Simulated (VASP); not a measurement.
# PCS4 (F-43m) in VASP: single point with PBE+D3(BJ)

Aim: the single point of PCS4 with PBE+D3(BJ).

All numbers are computed with VASP 6.6.1; they aren't measurements. Logs are shortened: lines on timing, memory, paths and dates and some standing lists are left out, and cuts for length are marked.

## 1. The cell of the first run

Symmetry: F-43m, No. 216, cubic system. Conventional cell: a = 8.090 Å, b = 8.090 Å, c = 8.090 Å, α = 90.00°, β = 90.00°, γ = 90.00°. P (site symmetry -43m) has 12 S at 3.35 Å and 4 C at 3.50 Å within 4.4 Å. Within 2.3 Å of C (site symmetry -43m) lie 4 S at 1.76 Å. S (site symmetry 3m) has 1 C at 1.76 Å within 2.3 Å.

The cell was generated, and may not be a known phase.

## 2. Single point, PBE+D3(BJ)

The input, INCAR:

```
PREC     = Accurate       # precision mode
ENCUT    = 1300           # plane-wave cutoff, eV
EDIFF    = 1E-6           # SCF threshold, eV
ISMEAR   = 0              # smearing method
SIGMA    = 0.1            # smearing width, eV
LREAL    = F              # projectors in reciprocal space
LASPH    = T              # aspherical terms in the spheres
NELM     = 120            # most SCF steps
ALGO     = Normal         # electronic algorithm
ISIF     = 2              # what is computed and relaxed
LWAVE    = F              # write WAVECAR
LCHARG   = F              # write CHGCAR
GGA      = PE             # functional
IVDW     = 12             # dispersion correction
NBANDS   = 26             # bands
GGA_COMPAT= F
```

The input, KPOINTS:

```
Automatic mesh
0
Gamma
  8 8 8
```

The input, POSCAR:

```
PCS4
1.0
    0.0000000000      4.0450451629      4.0450451629
    4.0450451629      0.0000000000      4.0450451629
    4.0450451629      4.0450451629      0.0000000000
P C S
1 1 4
Direct
    0.7500000000      0.7500000000      0.7500000000
    0.0000000000      0.0000000000      0.0000000000
    0.1253676777      0.6238969670      0.1253676777
    0.1253676777      0.1253676777      0.1253676777
    0.6238969670      0.1253676777      0.1253676777
    0.1253676777      0.1253676777      0.6238969670
```

Potentials or basis: VASP PAW PBE potentials, release 64 (P, C_h, S).

Command:

```bash
cat potpaw_PBE.64/P/POTCAR potpaw_PBE.64/C_h/POTCAR potpaw_PBE.64/S/POTCAR > POTCAR
mpirun -np 1 vasp_std > vasp.out
```

OUTCAR:

```text
PREC = Accurate
   ENCUT = 1300
   EDIFF = 1E-6
   ISMEAR = 0
   LREAL = F
   LASPH = T
   NELM = 120
   ISIF = 2
   GGA = PE
   IVDW = 12
 IVDW          = 12

 ion  position               nearest neighbor table
   1  0.750  0.750  0.750-
   2  0.000  0.000  0.000-   3 1.76   5 1.76   6 1.76   4 1.76
   3  0.125  0.624  0.125-   2 1.76
   4  0.125  0.125  0.125-   2 1.76
   5  0.624  0.125  0.125-   2 1.76
   6  0.125  0.125  0.624-   2 1.76

  LATTYP: Found a face centered cubic cell.
 ALAT       =     8.0900903258

  Lattice vectors:

 A1 = (   0.0000000000,   4.0450451629,   4.0450451629)
 A2 = (   4.0450451629,   0.0000000000,   4.0450451629)
 A3 = (   4.0450451629,   4.0450451629,   0.0000000000)

Analysis of symmetry for initial positions (statically):
=====================================================================
 Subroutine PRICEL returns:
 Original cell was already a primitive cell.

 Routine SETGRP: Setting up the symmetry group for a
 face centered cubic supercell.

 Subroutine GETGRP returns: Found 24 space group operations
 (whereof 24 operations were pure point group operations)
 out of a pool of 48 trial point group operations.

The static configuration has the point symmetry T_d .

Analysis of symmetry for dynamics (positions and initial velocities):
=====================================================================
 Subroutine PRICEL returns:
 Original cell was already a primitive cell.

 Routine SETGRP: Setting up the symmetry group for a
 face centered cubic supercell.

 Subroutine GETGRP returns: Found 24 space group operations
 (whereof 24 operations were pure point group operations)
 out of a pool of 48 trial point group operations.

The dynamic configuration has the point symmetry T_d .

 Subroutine INISYM returns: Found 24 space group operations
 (whereof 24 operations are pure point group operations),
 and found     1 'primitive' translations

----------------------------------------------------------------------------------------

                                     Primitive cell

  volume of cell :     132.3732

  direct lattice vectors                    reciprocal lattice vectors
     0.000000000  4.045045163  4.045045163    -0.123608014  0.123608014  0.123608014
     4.045045163  0.000000000  4.045045163     0.123608014 -0.123608014  0.123608014
     4.045045163  4.045045163  0.000000000     0.123608014  0.123608014 -0.123608014

  length of vectors
     5.720557730  5.720557730  5.720557730     0.214095361  0.214095361  0.214095361

  position of ions in fractional coordinates (direct lattice)
     0.750000000  0.750000000  0.750000000
     0.000000000  0.000000000  0.000000000
     0.125367678  0.623896967  0.125367678
     0.125367678  0.125367678  0.125367678
     0.623896967  0.125367678  0.125367678
     0.125367678  0.125367678  0.623896967

  ion indices of the primitive-cell ions
   primitive index   ion index
                 1           1
                 2           2
                 3           3
                 4           4
                 5           5
                 6           6

----------------------------------------------------------------------------------------

 KPOINTS: Automatic mesh

Automatic generation of k-mesh.
 Grid dimensions read from file:
 generate k-points for:    8    8    8

 Generating k-lattice:

  Cartesian coordinates                     Fractional coordinates (reciprocal lattice)
    -0.015451002  0.015451002  0.015451002     0.125000000  0.000000000  0.000000000
     0.015451002 -0.015451002  0.015451002     0.000000000  0.125000000  0.000000000
     0.015451002  0.015451002 -0.015451002     0.000000000  0.000000000  0.125000000

  Length of vectors
     0.026761920  0.026761920  0.026761920

  Shift w.r.t. Gamma in fractional coordinates (k-lattice)
     0.000000000  0.000000000  0.000000000

 Subroutine IBZKPT returns following result:
 ===========================================

 Found     29 irreducible k-points:

 Following reciprocal coordinates:
            Coordinates               Weight
  0.000000  0.000000  0.000000      1.000000
  0.125000  0.000000  0.000000      8.000000
  0.250000  0.000000  0.000000      8.000000
  0.375000  0.000000  0.000000      8.000000
  0.500000  0.000000  0.000000      4.000000
  0.125000  0.125000  0.000000      6.000000
[... 16 lines left out ...]
  0.500000  0.250000  0.125000     48.000000
 -0.375000  0.250000  0.125000     24.000000
 [... further k-points ...]
   k-points           NKPTS =     29   k-points in BZ     NKDIM =     29   number of bands    NBANDS=     26
   number of dos      NEDOS =    301   number of ions     NIONS =      6
   total plane-waves  NPLWV = 343000
   dimension x,y,z NGX =    70 NGY =   70 NGZ =   70
   dimension x,y,z NGXF=   140 NGYF=  140 NGZF=  140
   ions per type =               1   1   4
   NGX,Y,Z   is equivalent  to a cutoff of  20.34, 20.34, 20.34 a.u.
   NGXF,Y,Z  is equivalent  to a cutoff of  40.69, 40.69, 40.69 a.u.
 SYSTEM =  unknown system
   PREC   = accura    normal or accurate (medium, high low for compatibility)
   ISTART =      0    job   : 0-new  1-cont  2-samecut
   ICHARG =      2    charge: 1-file 2-atom 10-const
   ISPIN  =      1    spin polarized calculation?
   LNONCOLLINEAR =      F non collinear calculations
   LSORBIT =      F    spin-orbit coupling
   LASPH  =      T    aspherical Exc in radial PAW
   ENCUT  = 1300.0 eV  95.55 Ry    9.77 a.u.  16.82 16.82 16.82*2*pi/ulx,y,z
   NELM   =    120;   NELMIN=  2; NELMDL= -5     # of ELM steps
   EDIFF  = 0.1E-05   stopping-criterion for ELM
   LREAL  =      F    real-space projection
   EDIFFG = 0.1E-04   stopping-criterion for IOM
   NSW    =      0    number of steps for IOM
   IBRION =     -1    ionic relax: 0-MD 1-quasi-New 2-CG
   NFREE  =      0    steps in history (QN), initial steepest desc. (CG)
   ISIF   =      2    stress and relaxation
   ISYM   =      2    0-nonsym 1-usesym 2-fastsym
   POTIM  = 0.5000    time-step for ionic-motion
   TEBEG  =    0.0;   TEEND  =   0.0 temperature during run
   PSTRESS=    0.0 pullay stress
   NELECT =      33.0000    total number of electrons
   NUPDOWN=      -1.0000    fix difference up-down
   EMIN   =  10.00;   EMAX   =-10.00  energy-range for DOS
   EFERMI =   0.00;   METHOD = LEGACY
   ISMEAR =     0;   SIGMA  =   0.10  broadening in eV -4-tet -1-fermi 0-gaus
   EFERMI_NEDOS =   21; number of points for ismear=-14 and -15
   IALGO  =     38    algorithm
   IMIX   =      4    mixing-type and parameters
     AMIX     =   0.40;   BMIX     =  1.00
     AMIX_MAG =   1.60;   BMIX_MAG =  1.00
  volume/ion in A,a.u.               =      22.06       148.88
  Fermi-wavevector in a.u.,A,eV,Ry     =   1.030337  1.947055 14.443877  1.061595
  Thomas-Fermi vector in A             =   2.164430
   LORBIT       =      0    0 simple, 1 ext, 2 COOP (PROOUT), +10 PAW based schemes
   GGA     = PE    functional components
   LHFCALC =     F    Hartree Fock is set to
   AEXX    =    0.0000 exact exchange contribution
   IVDW    =    12    specifies the selected vdW correction
   LEPSILON=     F    determine dielectric tensor
   LRPA    =     F    only Hartree local field effects (RPA)
 non-spin polarized calculation
 Gauss-broadening in eV      SIGMA  =   0.10
  energy-cutoff  :     1300.00
  volume of cell :      132.37
 maximum number of plane-waves:     14163
 NGX is ok and might be reduce to    70

 number of electron      33.0000000 magnetization

 Free energy of the ion-electron system (eV)
  ---------------------------------------------------
  ext. energy  EPLUGINS =         0.00000000
  ---------------------------------------------------
  free energy    TOTEN  =       -23.51165378 eV

  energy without entropy =      -23.48246721  energy(sigma->0) =      -23.49706049

 E-fermi :   2.9813     XC(G=0):  -8.7193

 val. band max:        2.9590656789   @ k =   0.5000   0.3750   0.1250
 cond. band min:       2.9838989004   @ k =   0.5000   0.3750   0.0000
 fundamental gap:      0.0248332215
 Fermi energy:         2.9813314579

 k-point     1 :       0.0000    0.0000    0.0000
  band No.  band energies     occupation
      1     -14.6186      2.00000
      2      -9.7804      2.00000
      3      -9.7804      2.00000
      4      -9.7804      2.00000
      5      -7.5677      2.00000
      6      -5.8822      2.00000
[... 18 lines left out ...]
     25       9.5480      0.00000
     26      11.4113      0.00000

 k-point     2 :       0.1250    0.0000    0.0000
  band No.  band energies     occupation
      1     -14.5949      2.00000
      2      -9.9790      2.00000
      3      -9.7881      2.00000
      4      -9.7881      2.00000
      5      -7.3083      2.00000
      6      -5.9239      2.00000
[... 18 lines left out ...]
     25       9.7535      0.00000
     26      11.0809      0.00000

 k-point     3 :       0.2500    0.0000    0.0000
  band No.  band energies     occupation
      1     -14.5350      2.00000
      2     -10.3591      2.00000
      3      -9.8064      2.00000
      4      -9.8064      2.00000
      5      -6.8139      2.00000
      6      -5.9389      2.00000
[... 18 lines left out ...]
     25       9.9382      0.00000
     26      11.1743      0.00000

 k-point     4 :       0.3750    0.0000    0.0000
  band No.  band energies     occupation
      1     -14.4708      2.00000
      2     -10.6684      2.00000
      3      -9.8245      2.00000
      4      -9.8245      2.00000
      5      -6.5686      2.00000
      6      -5.6749      2.00000
[... 18 lines left out ...]
     25      10.0807      0.00000
     26      11.1730      0.00000

 k-point     5 :       0.5000    0.0000    0.0000
  band No.  band energies     occupation
      1     -14.4427      2.00000
      2     -10.7846      2.00000
      3      -9.8319      2.00000
      4      -9.8319      2.00000
      5      -6.5454      2.00000
      6      -5.4497      2.00000
[... 18 lines left out ...]
     25      10.2633      0.00000
     26      11.1588      0.00000

 k-point     6 :       0.1250    0.1250    0.0000
  band No.  band energies     occupation
      1     -14.5869      2.00000
      2     -10.0265      2.00000
      3      -9.7976      2.00000
      4      -9.7976      2.00000
      5      -7.2209      2.00000
      6      -5.9430      2.00000
[... 427 lines left out ...]
 k-point    21 :       0.5000    0.5000    0.0000
  band No.  band energies     occupation
      1     -14.3777      2.00000
      2     -10.9789      2.00000
      3      -9.8939      2.00000
      4      -9.8939      2.00000
      5      -6.2878      2.00000
      6      -4.7823      2.00000
[... 18 lines left out ...]
     25       9.6510      0.00000
     26      10.7281      0.00000

 k-point    22 :       0.3750    0.2500    0.1250
  band No.  band energies     occupation
      1     -14.4880      2.00000
      2     -10.5648      2.00000
      3      -9.8596      2.00000
      4      -9.8279      2.00000
      5      -6.4143      2.00000
      6      -5.9679      2.00000
[... 18 lines left out ...]
     25       9.9959      0.00000
     26      10.9520      0.00000

 k-point    23 :       0.5000    0.2500    0.1250
  band No.  band energies     occupation
      1     -14.4341      2.00000
      2     -10.7815      2.00000
      3      -9.8942      2.00000
      4      -9.8466      2.00000
      5      -6.2807      2.00000
      6      -5.6166      2.00000
[... 18 lines left out ...]
     25      10.1301      0.00000
     26      11.0336      0.00000

 k-point    24 :      -0.3750    0.2500    0.1250
  band No.  band energies     occupation
      1     -14.4108      2.00000
      2     -10.8664      2.00000
      3      -9.9068      2.00000
      4      -9.8556      2.00000
      5      -6.2830      2.00000
      6      -5.3482      2.00000
[... 18 lines left out ...]
     25      10.2271      0.00000
     26      11.2975      0.00000

 [... further k-points ...]

------------------------ aborting loop because EDIFF is reached ----------------------------------------

 Edisp (eV)   -1.38207

 E8    (eV) :    -0.4917

  FORCE on cell =-STRESS in cart. coord.  units (eV):
  Direction    XX          YY          ZZ          XY          YZ          ZX
  --------------------------------------------------------------------------------------
  -------------------------------------------------------------------------------------
  Total      -0.20372    -0.20372    -0.20372     0.00000     0.00000     0.00000
  in kB      -2.46573    -2.46573    -2.46573     0.00000     0.00000     0.00000
  external pressure =       -2.47 kB  Pullay stress =        0.00 kB

 VOLUME and BASIS-vectors are now :
 -----------------------------------------------------------------------------
  energy-cutoff  :     1300.00
  volume of cell :      132.37
      direct lattice vectors                 reciprocal lattice vectors
     0.000000000  4.045045163  4.045045163    -0.123608014  0.123608014  0.123608014
     4.045045163  0.000000000  4.045045163     0.123608014 -0.123608014  0.123608014
     4.045045163  4.045045163  0.000000000     0.123608014  0.123608014 -0.123608014

 POSITION                                       TOTAL-FORCE (eV/Angst)
 -----------------------------------------------------------------------------------
      6.06757      6.06757      6.06757        -0.000000     -0.000000     -0.000000
      0.00000      0.00000      0.00000        -0.000000     -0.000000     -0.000000
      3.03081      1.01424      3.03081         0.063974     -0.063974      0.063974
      1.01424      1.01424      1.01424        -0.063974     -0.063974     -0.063974
      1.01424      3.03081      3.03081        -0.063974      0.063974      0.063974
      3.03081      3.03081      1.01424         0.063974      0.063974     -0.063974
 -----------------------------------------------------------------------------------
    total drift:                               -0.000000     -0.000000     -0.000000

  FREE ENERGIE OF THE ION-ELECTRON SYSTEM (eV)
  ---------------------------------------------------
  free  energy   TOTEN  =       -24.8937223493 eV

  energy  without entropy=      -24.8645357815  energy(sigma->0) =      -24.87912907
```

It took 10 min on 1 thread of Intel Xeon Platinum 8259CL at 2.50GHz (Skylake/Cascade Lake), shared host; peak memory 0.89 GiB.

Results:

* Free energy: -24.8937 eV
* Pressure: -0.2 GPa
* Largest force: 0.111 eV/Å
* Band gap on the k mesh: zero (an odd number of electrons rules out a gap without spin polarisation)
* Dispersion energy per atom: -0.230 eV

Forces on the atoms (eV/Å):
```
P    0.000  0.000  0.000
C    0.000  0.000  0.000
S    0.064 -0.064  0.064
S   -0.064 -0.064 -0.064
S   -0.064  0.064  0.064
S    0.064  0.064 -0.064
```

Levels at points of the mesh, in eV from the Fermi level:
```tsv
k point	band 13	band 14	band 15	band 16	band 17	band 18	band 19	band 20	band 21	band 22
(0.00, 0.00, 0.00)	-1.30	-1.30	0.25	0.25	0.25	0.81	0.81	0.81	1.81	5.10
(0.50, 0.00, 0.00)	-2.31	-2.31	-0.48	-0.19	-0.19	0.84	0.92	0.92	3.29	4.92
(0.50, 0.50, 0.00)	-2.18	-1.77	-1.50	-0.10	0.17	0.17	0.69	0.69	3.64	5.48
```

Caveat: an odd number of electrons without spin polarisation forces a metal; a magnetic or distorted state may lie lower.

The gap in the log of VASP goes by the Fermi energy; the results here count the filled bands.